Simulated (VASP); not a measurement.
Wanted: the native input for a VASP 6.6.1 run.

```yaml
Task: single point
Functional: r2SCAN
Potentials_or_basis: VASP PAW PBE potentials, release 64 (Ag, Rh_pv)
Cutoff: 550 eV
k_mesh: 11 × 11 × 6
Occupations: fermi-dirac, width 0.05 eV
Spin: no spin polarisation
Dipole_correction: no
Further_INCAR_settings: ALGO = Normal; EDIFF = 1e-06; NBANDS = 20
```

Crystal: AgRh.

```
Ag Rh
1.0
     2.74005    0.00000    0.00000
    -1.37002    2.37295    0.00000
     0.00000    0.00000    4.74361
Ag Rh
1 1
Direct
  0.00000 0.00000 0.50000
  0.66667 0.33333 0.00000
```

One way to write it, as run:

POSCAR

```
AgRh
1.0
    2.7400486223      0.0000000000      0.0000000000
   -1.3700243112      2.3729517146      0.0000000000
    0.0000000000      0.0000000000      4.7436129252
Ag Rh
1 1
Direct
    0.0000000000      0.0000000000      0.5000000000
    0.6666666667      0.3333333333      0.0000000000
```

INCAR.step1

```
PREC     = Accurate       # precision mode
ENCUT    = 550            # plane-wave cutoff, eV
ISMEAR   = -1             # smearing method
SIGMA    = 0.05           # smearing width, eV
LREAL    = F              # projectors in reciprocal space
LASPH    = T              # aspherical terms in the spheres
NELM     = 120            # most SCF steps
NBANDS   = 20             # bands
GGA      = PE             # functional
ALGO     = Normal         # electronic algorithm
EDIFF    = 1E-5           # SCF threshold, eV
LWAVE    = T              # write WAVECAR
LCHARG   = F              # write CHGCAR
GGA_COMPAT= F
```

INCAR.step2

```
PREC     = Accurate       # precision mode
ENCUT    = 550            # plane-wave cutoff, eV
EDIFF    = 1E-6           # SCF threshold, eV
ISMEAR   = -1             # smearing method
SIGMA    = 0.05           # smearing width, eV
LREAL    = F              # projectors in reciprocal space
LASPH    = T              # aspherical terms in the spheres
NELM     = 120            # most SCF steps
ALGO     = Normal         # electronic algorithm
ISIF     = 2              # what is computed and relaxed
LWAVE    = F              # write WAVECAR
LCHARG   = F              # write CHGCAR
METAGGA  = R2SCAN         # meta-GGA
LMIXTAU  = T            
NBANDS   = 20             # bands
ISTART   = 1            
GGA_COMPAT= F
```

KPOINTS

```
regular mesh
0
Gamma
  11 11 6
```

Potentials or basis: VASP PAW PBE potentials, release 64 (Ag, Rh_pv).

Command:

```console
$ cat potpaw_PBE.64/Ag/POTCAR potpaw_PBE.64/Rh_pv/POTCAR > POTCAR
$ cp INCAR.step1 INCAR
$ mpirun -np 1 vasp_std > vasp.out
$ cp INCAR.step2 INCAR
$ mpirun -np 1 vasp_std > vasp.out
```

Results of the run:

* Pressure: 0.3 GPa
* Band gap on the k mesh: zero (bands 13 and 14 overlap by 1.49 eV)

Caveat: the PAW data sets were made with another functional, which shifts forces and pressure a little.

Wall time 2.5 min on 1 thread of Intel Xeon 8481C, with other jobs on the host, peak memory 0.19 GiB.
